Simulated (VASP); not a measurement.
Here is a VASP 6.6.1 calculation.

INCAR

```
PREC = Accurate ; ENCUT = 520
EDIFF = 1E-6 ; ISMEAR = -1
SIGMA = 0.0388 ; LREAL = Auto
LASPH = True ; NELM = 100
ALGO = Normal ; ISIF = 2
LWAVE = False ; LCHARG = False
GGA = PS ; NBANDS = 50
```

The input KPOINTS:

```
regular mesh
0
Gamma
  6 6 6
```

Contents of POSCAR:

```
LiHF2
1.0
   -2.9437146457     -1.6995544431      4.3811961022
    2.9437146457     -1.6995544431      4.3811961022
    0.0000000000      3.3991088862      4.3811961022
Li H F
4 4 8
Direct
    0.9834733566      0.0173642054      0.0109268319
    0.5089435285      0.4929737537      0.9875198520
    0.4710695363      0.0448431646      0.4780340851
    0.0073524678      0.5351177041      0.5046723336
    0.4582721479      0.5077104244      0.5209873470
    0.0136687461      0.9992601603      0.4945267859
    0.0119209571      0.4959763472      0.0097596301
    0.5207640268      0.9674244169      0.9940692338
    0.4082281072      0.4196515659      0.4118024095
    0.9132289656      0.9202645192      0.4268815561
    0.9242008547      0.4150210682      0.8987322731
    0.4155857383      0.8912121487      0.9285547146
    0.5833002397      0.5660920075      0.5903105887
    0.0980994162      0.0771200931      0.5777063372
    0.0860781596      0.5813344596      0.0915099069
    0.5868933508      0.0807521146      0.0722752453
```

Potentials or basis: VASP PAW PBE potentials, release 64 (Li_sv, H, F).

Run with:

```sh
$ cat potpaw_PBE.64/Li_sv/POTCAR potpaw_PBE.64/H/POTCAR potpaw_PBE.64/F/POTCAR > POTCAR
$ mpirun -np 1 vasp_std > vasp.out
```

Q: Predict the band gap on the k mesh.

A: 8.10 eV, indirect (least direct gap 8.12 eV).

Q: What does it give for the largest force?

A: 2.285 eV/Å.

Forces on the atoms (eV/Å):
```
Li  -0.271 -0.182 -0.116
Li   0.082 -0.144 -0.032
Li  -0.703  0.300 -0.049
Li  -0.005  0.219 -0.620
H   -0.726 -0.465  0.840
H    0.180  0.097  0.200
H    0.155 -0.068 -0.537
H    0.394  0.074  0.029
F    0.311  0.000 -1.391
F    0.276 -0.175 -2.261
F   -0.057  0.303  0.070
F    0.030 -0.170 -0.986
F    0.414  0.068  0.981
F    0.042  0.054  1.965
F    0.026  0.042  0.612
F   -0.148  0.046  1.294
```

Caveat: the PAW data sets were made with another functional, which shifts forces and pressure a little. A k mesh can miss the band edges.

The PBEsol single point behind this (16 atoms in its input) took 14 min of wall time on one MPI rank of AMD EPYC 9R45 (Zen 5). The host was shared with other jobs.
